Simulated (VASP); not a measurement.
Write the native input for VASP 6.6.1 that does the following.

* Task: relaxation of the atoms
* Functional: PBEsol
* Potentials or basis: VASP PAW PBE potentials, release 64 (S, W_sv)
* Cutoff: 520 eV
* k mesh: 9 × 9 × 1
* Occupations: gaussian, width 0.05 eV
* Spin: no spin polarisation
* Dipole correction: yes
* Further INCAR settings: ALGO = Normal; EDIFF = 1e-06; IBRION = 2; EDIFFG = -0.02; NSW = 80

The structure of WS2 lies in POSCAR:

```
WS2
1.0
    3.1461313888      0.0000000000      0.0000000000
   -1.5730656944      2.7246297063      0.0000000000
    0.0000000000      0.0000000000     37.1727317883
S W
8 4
Direct
    0.6666666667      0.3333333333      0.2017607972
    0.6666666667      0.3333333333      0.2861004123
    0.3333333333      0.6666666667      0.3724737274
    0.3333333333      0.6666666667      0.4568133425
    0.6666666667      0.3333333333      0.5431866575
    0.6666666667      0.3333333333      0.6275262726
    0.3333333333      0.6666666667      0.7138995877
    0.3333333333      0.6666666667      0.7982392028
    0.3333333333      0.6666666667      0.2439306048
    0.6666666667      0.3333333333      0.4146435349
    0.3333333333      0.6666666667      0.5853564651
    0.6666666667      0.3333333333      0.7560693952
```

One way to write it, as run:

INCAR

```
SYSTEM = WS2
ALGO = Normal
DIPOL = 0.5 0.5 0.500
EDIFF = 1E-6
EDIFFG = -0.02
ENCUT = 520
GGA = PS
IBRION = 2
IDIPOL = 3
ISIF = 2
ISMEAR = 0
KPAR = 4
LASPH = .TRUE.
LCHARG = .FALSE.
LDIPOL = .TRUE.
LREAL = .FALSE.
LWAVE = .FALSE.
NELM = 80
NSW = 80
PREC = Accurate
SIGMA = 0.05
```

KPOINTS

```
k-points
0
G
  9 9 1
  0 0 0
```

Potentials or basis: VASP PAW PBE potentials, release 64 (S, W_sv).

Command:

```console
$ cat potpaw_PBE.64/S/POTCAR potpaw_PBE.64/W_sv/POTCAR > POTCAR
$ mpirun -np 4 vasp_std > vasp.out
```

Results of the run:

```json
{
 "Energy gained by relaxing": "0.0 meV/atom",
 "Ionic steps": "3",
 "Largest force after relaxing": "0.014 eV/Å",
 "Band gap on the k mesh": "1.35 eV (least direct gap 1.88 eV)"
}
```

Caveat: the PAW data sets were made with another functional, which shifts forces and pressure a little; spin-orbit coupling is left out, which moves the levels of the heavy elements.

It took 5.5 min on 4 MPI ranks on Intel(R) Xeon(R) Platinum 8375C CPU @ 2.90GHz (Ice Lake), on a shared host, peak memory 0.53 GiB a rank.
